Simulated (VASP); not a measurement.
Here is a VASP 6.6.1 calculation.

Contents of INCAR:

```
  PREC = Accurate
  ENCUT = 500
  EDIFF = 1E-6
  ISMEAR = 0
  SIGMA = 0.1
  LREAL = False
  LASPH = True
  NELM = 200
  ALGO = Normal
  ISIF = 2
  LWAVE = False
  LCHARG = True
  GGA = PE
  LELF = True
  LVHAR = True
  NBANDS = 14
  GGA_COMPAT = False
  LMAXMIX = 6
```

The input KPOINTS:

```
Automatic mesh
0
Gamma
  14 14 14
```

POSCAR

```
TmH3
1.0
    3.2452852507      0.0000000000      0.0000000000
    0.0000000000      3.2452852507      0.0000000000
    0.0000000000      0.0000000000      3.2452852507
Tm H
1 3
Direct
    0.0000000000      0.0000000000      0.0000000000
    0.5000000000      0.5000000000      0.0000000000
    0.5000000000      0.0000000000      0.5000000000
    0.0000000000      0.5000000000      0.5000000000
```

Potentials or basis: VASP PAW PBE potentials, release 64 (Tm_3, H), 4f in core.

Run with:

```sh
$ cat potpaw_PBE.64/Tm_3/POTCAR potpaw_PBE.64/H/POTCAR > POTCAR
$ mpirun -np 1 vasp_std > vasp.out
```

(1) Predict the pressure.

(2) Estimate the band gap on the k mesh.

## Answers

(1) 0.2 GPa.

(2) zero (bands 6 and 7 overlap by 0.74 eV).

Caveat: spin-orbit coupling is left out, which moves the levels of the heavy elements; the 4f electrons are frozen in the core, so they carry no moment and show no levels.

Cost: the PBE single point behind this (4 atoms in its input) took 58 s of wall time on one MPI rank of Intel Xeon 8259CL. The host was shared with other jobs, which can slow a run.
